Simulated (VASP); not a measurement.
# TiC (Fm-3m) in VASP: single point with PBEsol

Aim: the single point of TiC with PBEsol.

Everything below comes from runs of VASP 6.6.1. Logs are shortened: lines on timing, memory, paths and dates and some standing lists are left out, and cuts for length are marked.

**1. The cell of the first run**

It takes space group Fm-3m (No. 225, cubic). Conventional cell: a = 4.319 Å, b = 4.319 Å, c = 4.319 Å, α = 90.00°, β = 90.00°, γ = 90.00°. Ti (site symmetry m-3m) has 6 C at 2.16 Å within 2.9 Å. Within 2.9 Å of C (site symmetry m-3m) lie 6 Ti at 2.16 Å.

**2. Single point, PBEsol**

Input file INCAR:

```
SYSTEM = TiC
ALGO = Normal
EDIFF = 1E-6
ENCUT = 600
GGA = PS
GGA_COMPAT = .FALSE.
ISIF = 2
ISMEAR = 1
LASPH = .TRUE.
LCHARG = .FALSE.
LREAL = .FALSE.
LWAVE = .FALSE.
NBANDS = 15
NELM = 120
PREC = Accurate
SIGMA = 0.05
```

Input file KPOINTS:

```
k-points
0
G
  12 12 12
  0 0 0
```

Input file POSCAR:

```
TiC
1.0
    0.0000000000      2.1593000000      2.1593000000
    2.1593000000      0.0000000000      2.1593000000
    2.1593000000      2.1593000000      0.0000000000
Ti C
1 1
Direct
    0.0000000000      0.0000000000      0.0000000000
    0.5000000000      0.5000000000      0.5000000000
```

Potentials or basis: VASP PAW PBE potentials, release 64 (Ti_sv, C).

The run is started by

```console
cat potpaw_PBE.64/Ti_sv/POTCAR potpaw_PBE.64/C/POTCAR > POTCAR
mpirun -np 1 vasp_std > vasp.out
```

OUTCAR:

```text
SYSTEM = TiC
   EDIFF = 1E-6
   ENCUT = 600
   GGA = PS
   ISIF = 2
   ISMEAR = 1
   LASPH = .TRUE.
   LREAL = .FALSE.
   NELM = 120
   PREC = Accurate

 ion  position               nearest neighbor table
   1  0.000  0.000  0.000-   2 2.16   2 2.16   2 2.16   2 2.16   2 2.16   2 2.16
   2  0.500  0.500  0.500-   1 2.16   1 2.16   1 2.16   1 2.16   1 2.16   1 2.16

  LATTYP: Found a face centered cubic cell.
 ALAT       =     4.3186000000

  Lattice vectors:

 A1 = (   0.0000000000,   2.1593000000,   2.1593000000)
 A2 = (   2.1593000000,   0.0000000000,   2.1593000000)
 A3 = (   2.1593000000,   2.1593000000,   0.0000000000)

Analysis of symmetry for initial positions (statically):
=====================================================================
 Subroutine PRICEL returns:
 Original cell was already a primitive cell.

 Routine SETGRP: Setting up the symmetry group for a
 face centered cubic supercell.

 Subroutine GETGRP returns: Found 48 space group operations
 (whereof 48 operations were pure point group operations)
 out of a pool of 48 trial point group operations.

The static configuration has the point symmetry O_h .

Analysis of symmetry for dynamics (positions and initial velocities):
=====================================================================
 Subroutine PRICEL returns:
 Original cell was already a primitive cell.

 Routine SETGRP: Setting up the symmetry group for a
 face centered cubic supercell.

 Subroutine GETGRP returns: Found 48 space group operations
 (whereof 48 operations were pure point group operations)
 out of a pool of 48 trial point group operations.

The dynamic configuration has the point symmetry O_h .

 Subroutine INISYM returns: Found 48 space group operations
 (whereof 48 operations are pure point group operations),
 and found     1 'primitive' translations

----------------------------------------------------------------------------------------

                                     Primitive cell

  volume of cell :      20.1358

  direct lattice vectors                    reciprocal lattice vectors
     0.000000000  2.159300000  2.159300000    -0.231556523  0.231556523  0.231556523
     2.159300000  0.000000000  2.159300000     0.231556523 -0.231556523  0.231556523
     2.159300000  2.159300000  0.000000000     0.231556523  0.231556523 -0.231556523

  length of vectors
     3.053711345  3.053711345  3.053711345     0.401067663  0.401067663  0.401067663

  position of ions in fractional coordinates (direct lattice)
     0.000000000  0.000000000  0.000000000
     0.500000000  0.500000000  0.500000000

  ion indices of the primitive-cell ions
   primitive index   ion index
                 1           1
                 2           2

----------------------------------------------------------------------------------------

 KPOINTS: k-points

Automatic generation of k-mesh.
 Grid dimensions read from file:
 generate k-points for:   12   12   12

 Generating k-lattice:

  Cartesian coordinates                     Fractional coordinates (reciprocal lattice)
    -0.019296377  0.019296377  0.019296377     0.083333333  0.000000000  0.000000000
     0.019296377 -0.019296377  0.019296377     0.000000000  0.083333333  0.000000000
     0.019296377  0.019296377 -0.019296377     0.000000000  0.000000000  0.083333333

  Length of vectors
     0.033422305  0.033422305  0.033422305

  Shift w.r.t. Gamma in fractional coordinates (k-lattice)
     0.000000000  0.000000000  0.000000000

 Subroutine IBZKPT returns following result:
 ===========================================

 Found     72 irreducible k-points:

 Following reciprocal coordinates:
            Coordinates               Weight
  0.000000  0.000000  0.000000      1.000000
  0.083333  0.000000  0.000000      8.000000
  0.166667  0.000000  0.000000      8.000000
  0.250000  0.000000  0.000000      8.000000
  0.333333  0.000000  0.000000      8.000000
  0.416667  0.000000  0.000000      8.000000
[... 16 lines left out ...]
  0.500000  0.166667  0.000000     24.000000
 -0.416667  0.166667  0.000000     24.000000
 [... further k-points ...]
   k-points           NKPTS =     72   k-points in BZ     NKDIM =     72   number of bands    NBANDS=     15
   number of dos      NEDOS =    301   number of ions     NIONS =      2
   total plane-waves  NPLWV =  13824
   dimension x,y,z NGX =    24 NGY =   24 NGZ =   24
   dimension x,y,z NGXF=    48 NGYF=   48 NGZF=   48
   ions per type =               1   1
   NGX,Y,Z   is equivalent  to a cutoff of  13.07, 13.07, 13.07 a.u.
   NGXF,Y,Z  is equivalent  to a cutoff of  26.13, 26.13, 26.13 a.u.
 SYSTEM =  TiC
   PREC   = accura    normal or accurate (medium, high low for compatibility)
   ISTART =      0    job   : 0-new  1-cont  2-samecut
   ICHARG =      2    charge: 1-file 2-atom 10-const
   ISPIN  =      1    spin polarized calculation?
   LNONCOLLINEAR =      F non collinear calculations
   LSORBIT =      F    spin-orbit coupling
   LASPH  =      T    aspherical Exc in radial PAW
   ENCUT  =  600.0 eV  44.10 Ry    6.64 a.u.   6.10  6.10  6.10*2*pi/ulx,y,z
   NELM   =    120;   NELMIN=  2; NELMDL= -5     # of ELM steps
   EDIFF  = 0.1E-05   stopping-criterion for ELM
   LREAL  =      F    real-space projection
   EDIFFG = 0.1E-04   stopping-criterion for IOM
   NSW    =      0    number of steps for IOM
   IBRION =     -1    ionic relax: 0-MD 1-quasi-New 2-CG
   NFREE  =      0    steps in history (QN), initial steepest desc. (CG)
   ISIF   =      2    stress and relaxation
   ISYM   =      2    0-nonsym 1-usesym 2-fastsym
   POTIM  = 0.5000    time-step for ionic-motion
   TEBEG  =    0.0;   TEEND  =   0.0 temperature during run
   PSTRESS=    0.0 pullay stress
   NELECT =      16.0000    total number of electrons
   NUPDOWN=      -1.0000    fix difference up-down
   EMIN   =  10.00;   EMAX   =-10.00  energy-range for DOS
   EFERMI =   0.00;   METHOD = LEGACY
   ISMEAR =     1;   SIGMA  =   0.05  broadening in eV -4-tet -1-fermi 0-gaus
   EFERMI_NEDOS =   21; number of points for ismear=-14 and -15
   IALGO  =     38    algorithm
   IMIX   =      4    mixing-type and parameters
     AMIX     =   0.40;   BMIX     =  1.00
     AMIX_MAG =   1.60;   BMIX_MAG =  1.00
  volume/ion in A,a.u.               =      10.07        67.94
  Fermi-wavevector in a.u.,A,eV,Ry     =   1.516323  2.865436 31.283015  2.299237
  Thomas-Fermi vector in A             =   2.625728
   LORBIT       =      0    0 simple, 1 ext, 2 COOP (PROOUT), +10 PAW based schemes
   GGA     = PS    functional components
   LHFCALC =     F    Hartree Fock is set to
   AEXX    =    0.0000 exact exchange contribution
   IVDW    =     0    specifies the selected vdW correction
   LEPSILON=     F    determine dielectric tensor
   LRPA    =     F    only Hartree local field effects (RPA)
 non-spin polarized calculation
 Methfessel and Paxton  Order N= 1 SIGMA  =   0.05
  energy-cutoff  :      600.00
  volume of cell :       20.14
 maximum number of plane-waves:       692
   NGX = 13   NGY = 13   NGZ = 13

 number of electron      16.0000002 magnetization

 Free energy of the ion-electron system (eV)
  ---------------------------------------------------
  ext. energy  EPLUGINS =         0.00000000
  ---------------------------------------------------
  free energy    TOTEN  =       -19.79841460 eV

  energy without entropy =      -19.79836001  energy(sigma->0) =      -19.79839641

 E-fermi :   9.4820     XC(G=0): -12.9063

 val. band max:        9.3902278944   @ k =   0.5000   0.5000   0.0000
 cond. band min:       9.5089424912   @ k =   0.4167   0.3333   0.0000
 fundamental gap:      0.1187145969
 Fermi energy:         9.4819848210

 k-point     1 :       0.0000    0.0000    0.0000
  band No.  band energies     occupation
      1     -46.8990      2.00000
      2     -23.0213      2.00000
      3     -23.0213      2.00000
      4     -23.0213      2.00000
      5      -3.0024      2.00000
      6      10.0722     -0.00000
      7      10.0722     -0.00000
      8      10.0722     -0.00000
      9      11.1215      0.00000
     10      11.1215      0.00000
     11      11.1215      0.00000
     12      11.1502      0.00000
     13      11.1502      0.00000
     14      20.0140      0.00000
     15      23.3682      0.00000

 k-point     2 :       0.0833    0.0000    0.0000
  band No.  band energies     occupation
      1     -46.8938      2.00000
      2     -23.0578      2.00000
      3     -23.0247      2.00000
      4     -23.0247      2.00000
      5      -2.8430      2.00000
      6       9.3685      2.00607
      7       9.6541     -0.00001
      8       9.6541     -0.00001
      9      10.4113     -0.00000
     10      10.4113     -0.00000
     11      11.4675      0.00000
     12      12.5116      0.00000
     13      12.5116      0.00000
     14      20.2864      0.00000
     15      23.4403      0.00000

 k-point     3 :       0.1667    0.0000    0.0000
  band No.  band energies     occupation
      1     -46.8796      2.00000
      2     -23.1564      2.00000
      3     -23.0340      2.00000
      4     -23.0340      2.00000
      5      -2.3819      2.00000
      6       8.0767      2.00000
      7       8.5986      2.00000
      8       8.5986      2.00000
      9      10.6847      0.00000
     10      10.6847      0.00000
     11      11.8755      0.00000
     12      13.9552      0.00000
     13      13.9552      0.00000
     14      20.7938      0.00000
     15      23.4676      0.00000
[... 343 lines left out ...]
 k-point    23 :       0.5000    0.1667    0.0000
  band No.  band energies     occupation
      1     -46.8145      2.00000
      2     -23.4869      2.00000
      3     -23.1489      2.00000
      4     -23.1038      2.00000
      5       0.1734      2.00000
      6       4.3054      2.00000
      7       6.4270      2.00000
      8       6.9606      2.00000
      9      11.6112      0.00000
     10      12.4827      0.00000
     11      13.3509      0.00000
     12      16.3144      0.00000
     13      16.6224      0.00000
     14      19.8376      0.00000
     15      23.9764      0.00000

 k-point    24 :      -0.4167    0.1667    0.0000
  band No.  band energies     occupation
      1     -46.8132      2.00000
      2     -23.4922      2.00000
      3     -23.1668      2.00000
      4     -23.0910      2.00000
      5       0.3334      2.00000
      6       4.1241      2.00000
      7       6.4387      2.00000
      8       6.7286      2.00000
      9      12.1683      0.00000
     10      12.2344      0.00000
     11      13.3120      0.00000
     12      16.1492      0.00000
     13      17.1418      0.00000
     14      19.4807      0.00000
     15      23.7280      0.00000

 [... further k-points ...]

------------------------ aborting loop because EDIFF is reached ----------------------------------------

  FORCE on cell =-STRESS in cart. coord.  units (eV):
  Direction    XX          YY          ZZ          XY          YZ          ZX
  --------------------------------------------------------------------------------------
  -------------------------------------------------------------------------------------
  Total       -0.5511741     -0.5511741     -0.5511741      0.0000000     -0.0000000      0.0000000
  in kB      -43.8561396    -43.8561396    -43.8561396      0.0000000     -0.0000000      0.0000000
  external PRESSURE =     -43.8561396 kB  Pullay stress =       0.0000000 kB

 VOLUME and BASIS-vectors are now :
 -----------------------------------------------------------------------------
  energy-cutoff  :      600.00
  volume of cell :       20.14
      direct lattice vectors                 reciprocal lattice vectors
     0.000000000  2.159300000  2.159300000    -0.231556523  0.231556523  0.231556523
     2.159300000  0.000000000  2.159300000     0.231556523 -0.231556523  0.231556523
     2.159300000  2.159300000  0.000000000     0.231556523  0.231556523 -0.231556523

 POSITION                                       TOTAL-FORCE (eV/Angst)
 -----------------------------------------------------------------------------------
      0.00000      0.00000      0.00000        -0.000000      0.000000     -0.000000
      2.15930      2.15930      2.15930         0.000000     -0.000000      0.000000
 -----------------------------------------------------------------------------------
    total drift:                                0.000000     -0.000000     -0.000000

  FREE ENERGIE OF THE ION-ELECTRON SYSTEM (eV)
  ---------------------------------------------------
  free  energy   TOTEN  =       -19.7984146034 eV

  energy  without entropy=      -19.7983600149  energy(sigma->0) =      -19.79839641
```

Run time: 32 s. Hardware: 1 thread of Intel Xeon (Emerald Rapids), shared host; peak memory 0.15 GiB.

Results:

```yaml
Free_energy: -19.7984 eV
Pressure: -4.4 GPa
Band_gap_on_the_k_mesh: zero (bands 8 and 9 overlap by 1.07 eV)
```

Levels at points of the mesh, in eV from the Fermi level:
| k point | band 4 | band 5 | band 6 | band 7 | band 8 | band 9 | band 10 | band 11 | band 12 | band 13 |
| --- | --- | --- | --- | --- | --- | --- | --- | --- | --- | --- |
| (0.00, 0.00, 0.00) | -32.50 | -12.48 | 0.59 | 0.59 | 0.59 | 1.64 | 1.64 | 1.64 | 1.67 | 1.67 |
| (0.50, 0.00, 0.00) | -32.55 | -8.92 | -5.99 | -3.00 | -3.00 | 2.88 | 2.88 | 4.08 | 8.13 | 8.22 |
| (0.50, 0.50, 0.00) | -32.68 | -10.17 | -3.52 | -1.77 | -0.09 | -0.09 | 2.69 | 3.49 | 3.49 | 5.87 |

Caveat: the cell stands under tension; the PAW data sets were made with another functional, which shifts forces and pressure a little.

The gap in the log of VASP goes by the Fermi energy; the results here count the filled bands.